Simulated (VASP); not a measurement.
# LaNiF6 (R-3m) in VASP: further runs

Runs on LaNiF6. Level: r2SCAN. Tasks: single point.

Program: VASP 6.6.1. These are calculated values, not measurements. Logs are shortened: lines on timing, memory, paths and dates and some standing lists are left out, and cuts for length are marked.

### Step 1. The cell of the first run

The structure is trigonal, space group R-3m (No. 166). Conventional cell: a = 7.146 Å, b = 7.146 Å, c = 6.724 Å, α = 90.00°, β = 90.00°, γ = 120.00°. Within 3.5 Å of La (site symmetry -3m) lie 12 F at 2.64 to 2.75 Å and 2 Ni at 3.36 Å. Ni (site symmetry -3m) has 6 F at 1.82 Å within 2.4 Å. F (site symmetry m) has 1 Ni at 1.82 Å within 2.4 Å.

### Step 2. Single point, r2SCAN

The input, POSCAR:

```
LaNiF6
1.0
    3.5732410000      2.0630140000      2.2414030000
   -3.5732410000      2.0630140000      2.2414030000
    0.0000000000     -4.1260270000      2.2414030000
La Ni F
1 1 6
Direct
    0.5000000000      0.5000000000      0.5000000000
    0.0000000000      0.0000000000      0.0000000000
    0.2760000000      0.9160000000      0.2760000000
    0.2760000000      0.2760000000      0.9160000000
    0.9160000000      0.2760000000      0.2760000000
    0.7240000000      0.0840000000      0.7240000000
    0.0840000000      0.7240000000      0.7240000000
    0.7240000000      0.7240000000      0.0840000000
```

The input, INCAR.step1:

```
  ALGO = Normal
  EDIFF = 1E-4
  ENCUT = 520
  GGA = PE
  ISMEAR = -1
  LASPH = True
  LCHARG = False
  LREAL = False
  LWAVE = True
  NBANDS = 42
  NELM = 60
  PREC = Accurate
  SIGMA = 0.1
```

The input, INCAR.step2:

```
  ALGO = Normal
  EDIFF = 1E-6
  ENCUT = 520
  ISIF = 2
  ISMEAR = -1
  ISTART = 1
  LASPH = True
  LCHARG = False
  LMIXTAU = True
  LREAL = False
  LWAVE = False
  METAGGA = R2SCAN
  NBANDS = 42
  NELM = 60
  PREC = Accurate
  SIGMA = 0.1
```

The input, KPOINTS:

```
k-points
0
Gamma
  4 4 4
```

Potentials or basis: VASP PAW PBE potentials, release 64 (La, Ni, F).

Run with:

```console
$ cat potpaw_PBE.64/La/POTCAR potpaw_PBE.64/Ni/POTCAR potpaw_PBE.64/F/POTCAR > POTCAR
$ cp INCAR.step1 INCAR
$ mpirun -np 1 vasp_std > vasp.out
$ cp INCAR.step2 INCAR
$ mpirun -np 1 vasp_std > vasp.out
```

OUTCAR:

```text
EDIFF = 1E-6
   ENCUT = 520
   ISIF = 2
   ISMEAR = -1
   ISTART = 1
   LASPH = True
   LREAL = False
   METAGGA = R2SCAN
   NELM = 60
   PREC = Accurate

 ion  position               nearest neighbor table
   1  0.500  0.500  0.500-   3 2.64   5 2.64   6 2.64   7 2.64   4 2.64   8 2.64   7 2.75   6 2.75
                             3 2.75   5 2.75   8 2.75   4 2.75   2 3.36   2 3.36
   2  0.000  0.000  0.000-   3 1.82   5 1.82   6 1.82   7 1.82   4 1.82   8 1.82   1 3.36   1 3.36

   3  0.276  0.916  0.276-   2 1.82   1 2.64   1 2.75
   4  0.276  0.276  0.916-   2 1.82   1 2.64   1 2.75
   5  0.916  0.276  0.276-   2 1.82   1 2.64   1 2.75
   6  0.724  0.084  0.724-   2 1.82   1 2.64   1 2.75
   7  0.084  0.724  0.724-   2 1.82   1 2.64   1 2.75
   8  0.724  0.724  0.084-   2 1.82   1 2.64   1 2.75

  LATTYP: Found a trigonal (rhomboedric) cell.
 ALAT       =     4.6955261065
 COS(alpha) =    -0.1582067554

  Lattice vectors:

 A1 = (   3.5732410000,   2.0630140000,   2.2414030000)
 A2 = (  -3.5732410000,   2.0630140000,   2.2414030000)
 A3 = (   0.0000000000,  -4.1260270000,   2.2414030000)

Analysis of symmetry for initial positions (statically):
=====================================================================
 Subroutine PRICEL returns:
 Original cell was already a primitive cell.

 Routine SETGRP: Setting up the symmetry group for a
 trigonal (rhombohedral) supercell.

 Subroutine GETGRP returns: Found 12 space group operations
 (whereof 12 operations were pure point group operations)
 out of a pool of 12 trial point group operations.

The static configuration has the point symmetry D_3d.

Analysis of symmetry for dynamics (positions and initial velocities):
=====================================================================
 Subroutine PRICEL returns:
 Original cell was already a primitive cell.

 Routine SETGRP: Setting up the symmetry group for a
 trigonal (rhombohedral) supercell.

 Subroutine GETGRP returns: Found 12 space group operations
 (whereof 12 operations were pure point group operations)
 out of a pool of 12 trial point group operations.

The dynamic configuration has the point symmetry D_3d.

 Subroutine INISYM returns: Found 12 space group operations
 (whereof 12 operations are pure point group operations),
 and found     1 'primitive' translations

----------------------------------------------------------------------------------------

                                     Primitive cell

  volume of cell :      99.1370

  direct lattice vectors                    reciprocal lattice vectors
     3.573241000  2.063014000  2.241403000     0.139928989  0.080787961  0.148716365
    -3.573241000  2.063014000  2.241403000    -0.139928989  0.080787961  0.148716365
     0.000000000 -4.126027000  2.241403000     0.000000000 -0.161575921  0.148716401

  length of vectors
     4.695526106  4.695526106  4.695528321     0.219598210  0.219598210  0.219598147

  position of ions in fractional coordinates (direct lattice)
     0.500000000  0.500000000  0.500000000
     0.000000000  0.000000000  0.000000000
     0.276000000  0.916000000  0.276000000
     0.276000000  0.276000000  0.916000000
     0.916000000  0.276000000  0.276000000
     0.724000000  0.084000000  0.724000000
     0.084000000  0.724000000  0.724000000
     0.724000000  0.724000000  0.084000000

  ion indices of the primitive-cell ions
   primitive index   ion index
                 1           1
                 2           2
                 3           3
                 4           4
                 5           5
                 6           6
                 7           7
                 8           8

----------------------------------------------------------------------------------------

 KPOINTS: k-points

Automatic generation of k-mesh.
 Grid dimensions read from file:
 generate k-points for:    4    4    4

 Generating k-lattice:

  Cartesian coordinates                     Fractional coordinates (reciprocal lattice)
     0.034982247  0.020196990  0.037179091     0.250000000 -0.000000000  0.000000000
    -0.034982247  0.020196990  0.037179091    -0.000000000  0.250000000  0.000000000
     0.000000000 -0.040393980  0.037179100     0.000000000  0.000000000  0.250000000

  Length of vectors
     0.054899552  0.054899552  0.054899537

  Shift w.r.t. Gamma in fractional coordinates (k-lattice)
     0.000000000  0.000000000  0.000000000

 Subroutine IBZKPT returns following result:
 ===========================================

 Found     13 irreducible k-points:

 Following reciprocal coordinates:
            Coordinates               Weight
  0.000000  0.000000  0.000000      1.000000
  0.250000  0.000000  0.000000      6.000000
  0.500000  0.000000  0.000000      3.000000
  0.250000  0.250000  0.000000      6.000000
  0.500000  0.250000 -0.000000     12.000000
 -0.250000  0.250000  0.000000      6.000000
  0.500000  0.500000  0.000000      3.000000
  0.250000  0.250000  0.250000      2.000000
  0.500000  0.250000  0.250000      6.000000
 -0.250000  0.250000  0.250000      6.000000
  0.500000  0.500000  0.250000      6.000000
 -0.250000  0.500000  0.250000      6.000000
  0.500000  0.500000  0.500000      1.000000
   k-points           NKPTS =     13   k-points in BZ     NKDIM =     13   number of bands    NBANDS=     42
   number of dos      NEDOS =    301   number of ions     NIONS =      8
   total plane-waves  NPLWV =  46656
   dimension x,y,z NGX =    36 NGY =   36 NGZ =   36
   dimension x,y,z NGXF=    72 NGYF=   72 NGZF=   72
   ions per type =               1   1   6
   NGX,Y,Z   is equivalent  to a cutoff of  12.75, 12.75, 12.75 a.u.
   NGXF,Y,Z  is equivalent  to a cutoff of  25.49, 25.49, 25.49 a.u.
 SYSTEM =  unknown system
   PREC   = accura    normal or accurate (medium, high low for compatibility)
   ISTART =      1    job   : 0-new  1-cont  2-samecut
   ICHARG =      0    charge: 1-file 2-atom 10-const
   ISPIN  =      1    spin polarized calculation?
   LNONCOLLINEAR =      F non collinear calculations
   LSORBIT =      F    spin-orbit coupling
   LASPH  =      T    aspherical Exc in radial PAW
   ENCUT  =  520.0 eV  38.22 Ry    6.18 a.u.   8.73  8.73  8.73*2*pi/ulx,y,z
   NELM   =     60;   NELMIN=  2; NELMDL=  0     # of ELM steps
   EDIFF  = 0.1E-05   stopping-criterion for ELM
   LREAL  =      F    real-space projection
   EDIFFG = 0.1E-04   stopping-criterion for IOM
   NSW    =      0    number of steps for IOM
   IBRION =     -1    ionic relax: 0-MD 1-quasi-New 2-CG
   NFREE  =      0    steps in history (QN), initial steepest desc. (CG)
   ISIF   =      2    stress and relaxation
   ISYM   =      2    0-nonsym 1-usesym 2-fastsym
   POTIM  = 0.5000    time-step for ionic-motion
   TEBEG  =    0.0;   TEEND  =   0.0 temperature during run
   PSTRESS=    0.0 pullay stress
   NELECT =      63.0000    total number of electrons
   NUPDOWN=      -1.0000    fix difference up-down
   EMIN   =  10.00;   EMAX   =-10.00  energy-range for DOS
   EFERMI =   0.00;   METHOD = LEGACY
   ISMEAR =    -1;   SIGMA  =   0.10  broadening in eV -4-tet -1-fermi 0-gaus
   EFERMI_NEDOS =   21; number of points for ismear=-14 and -15
   IALGO  =     38    algorithm
   IMIX   =      4    mixing-type and parameters
     AMIX     =   0.40;   BMIX     =  1.00
     AMIX_MAG =   1.60;   BMIX_MAG =  1.00
  volume/ion in A,a.u.               =      12.39        83.63
  Fermi-wavevector in a.u.,A,eV,Ry     =   1.407483  2.659757 26.953254  1.981008
  Thomas-Fermi vector in A             =   2.529738
   LORBIT       =      0    0 simple, 1 ext, 2 COOP (PROOUT), +10 PAW based schemes
   METAGGA = R2SCAN    functional components
   LHFCALC =     F    Hartree Fock is set to
   AEXX    =    0.0000 exact exchange contribution
   IVDW    =     0    specifies the selected vdW correction
   LEPSILON=     F    determine dielectric tensor
   LRPA    =     F    only Hartree local field effects (RPA)
 non-spin polarized calculation
  energy-cutoff  :      520.00
  volume of cell :       99.14
 maximum number of plane-waves:      2690
 NGX is ok and might be reduce to    36
   NGX = 17   NGY = 17   NGZ = 17

 number of electron      63.0000078 magnetization

 Free energy of the ion-electron system (eV)
  ---------------------------------------------------
  ext. energy  EPLUGINS =         0.00000000
  ---------------------------------------------------
  free energy    TOTEN  =       -84.69440657 eV

  energy without entropy =      -84.50824071  energy(sigma->0) =      -84.60132364

 E-fermi :   3.8595     XC(G=0): -10.8974

 val. band max:        3.8518262169   @ k =   0.5000   0.5000   0.2500
 cond. band min:       3.8879100153   @ k =   0.2500   0.0000   0.0000
 fundamental gap:      0.0360837984
 Fermi energy:         3.8594765221

 k-point     1 :       0.0000    0.0000    0.0000
  band No.  band energies     occupation
      1     -29.9319      2.00000
      2     -21.4361      2.00000
      3     -20.6430      2.00000
      4     -20.6430      2.00000
      5     -20.5699      2.00000
      6     -20.5699      2.00000
[... 34 lines left out ...]
     41       9.4980      0.00000
     42       9.6344      0.00000

 k-point     2 :       0.2500    0.0000    0.0000
  band No.  band energies     occupation
      1     -29.9252      2.00000
      2     -21.4141      2.00000
      3     -20.7677      2.00000
      4     -20.6454      2.00000
      5     -20.5819      2.00000
      6     -20.5670      2.00000
[... 34 lines left out ...]
     41       9.0624      0.00000
     42       9.4771      0.00000

 k-point     3 :       0.5000    0.0000    0.0000
  band No.  band energies     occupation
      1     -29.9184      2.00000
      2     -21.3906      2.00000
      3     -20.8558      2.00000
      4     -20.6470      2.00000
      5     -20.5669      2.00000
      6     -20.5646      2.00000
[... 402 lines left out ...]
      4     -20.7941      2.00000
      5     -20.6678      2.00000
      6     -20.5240      2.00000
[... 34 lines left out ...]
     41       8.5800      0.00000
     42       8.9298      0.00000

 k-point    13 :       0.5000    0.5000    0.5000
  band No.  band energies     occupation
      1     -29.8948      2.00000
      2     -21.1445      2.00000
      3     -20.8534      2.00000
      4     -20.8534      2.00000
      5     -20.7269      2.00000
      6     -20.5624      2.00000
[... 34 lines left out ...]
     41       8.5150      0.00000
     42       8.5155      0.00000

------------------------ aborting loop because EDIFF is reached ----------------------------------------

  FORCE on cell =-STRESS in cart. coord.  units (eV):
  Direction    XX          YY          ZZ          XY          YZ          ZX
  --------------------------------------------------------------------------------------
  -------------------------------------------------------------------------------------
  Total       -2.2255289     -2.2255332      0.1181206      0.0000000      0.0000000      0.0000000
  in kB      -35.9673303    -35.9674005      1.9089762      0.0000000      0.0000003      0.0000000
  external PRESSURE =     -23.3419182 kB  Pullay stress =       0.0000000 kB

 VOLUME and BASIS-vectors are now :
 -----------------------------------------------------------------------------
  energy-cutoff  :      520.00
  volume of cell :       99.14
      direct lattice vectors                 reciprocal lattice vectors
     3.573241000  2.063014000  2.241403000     0.139928989  0.080787961  0.148716365
    -3.573241000  2.063014000  2.241403000    -0.139928989  0.080787961  0.148716365
     0.000000000 -4.126027000  2.241403000     0.000000000 -0.161575921  0.148716401

 POSITION                                       TOTAL-FORCE (eV/Angst)
 -----------------------------------------------------------------------------------
      0.00000      0.00000      3.36210        -0.000000     -0.000000     -0.000000
      0.00000      0.00000      0.00000        -0.000000     -0.000000     -0.000000
     -2.28687      1.32033      3.29038         0.481821     -0.278179      1.090372
      0.00000     -2.64066      3.29038        -0.000000      0.556359      1.090372
      2.28687      1.32033      3.29038        -0.481821     -0.278179      1.090372
      2.28687     -1.32033      3.43383        -0.481821      0.278179     -1.090372
     -2.28687     -1.32033      3.43383         0.481821      0.278179     -1.090372
      0.00000      2.64066      3.43383        -0.000000     -0.556359     -1.090372
 -----------------------------------------------------------------------------------
    total drift:                               -0.000000      0.000000      0.000000

  FREE ENERGIE OF THE ION-ELECTRON SYSTEM (eV)
  ---------------------------------------------------
  free  energy   TOTEN  =       -84.6944065682 eV

  energy  without entropy=      -84.5082407065  energy(sigma->0) =      -84.60132364
```

Run time: 1.9 min. Hardware: 1 thread of Intel Xeon 6975P-C (Granite Rapids), shared host; peak memory 0.24 GiB.

Results:

```
Free energy   : -84.6944 eV
Pressure      : -2.3 GPa
Largest force : 1.224 eV/Å
```

Forces on the atoms (eV/Å):
```
La   0.000  0.000  0.000
Ni   0.000  0.000  0.000
F    0.482 -0.278  1.090
F    0.000  0.556  1.090
F   -0.482 -0.278  1.090
F   -0.482  0.278 -1.090
F    0.482  0.278 -1.090
F    0.000 -0.556 -1.090
```

Levels at points of the mesh, in eV from the Fermi level:
```tsv
k point	band 27	band 28	band 29	band 30	band 31	band 32	band 33	band 34	band 35	band 36
(0.00, 0.00, 0.00)	-3.46	-2.89	-2.34	-2.33	-2.33	-0.10	-0.10	2.49	2.49	2.50
(0.50, 0.00, 0.00)	-3.44	-3.37	-2.31	-2.28	-2.09	0.15	0.36	2.49	2.51	2.52
(0.50, 0.50, 0.00)	-3.68	-3.66	-2.53	-2.33	-1.98	-0.05	0.32	2.49	2.51	2.53
(0.50, 0.50, 0.50)	-3.83	-3.29	-2.42	-2.10	-2.10	0.05	0.05	2.47	2.55	2.55
```

Caveat: the PAW data sets were made with another functional, which shifts forces and pressure a little; spin-orbit coupling is left out, which moves the levels of the heavy elements; an odd number of electrons without spin polarisation forces a metal; a magnetic or distorted state may lie lower; the run has no spin polarisation; semilocal functionals often make such compounds metallic where correlation or magnetic order opens a gap, which also shifts bond lengths. Spin polarisation is off, so any magnetic state and its effect on volume and gap are missing.

(Continued in part 2 of 2.)
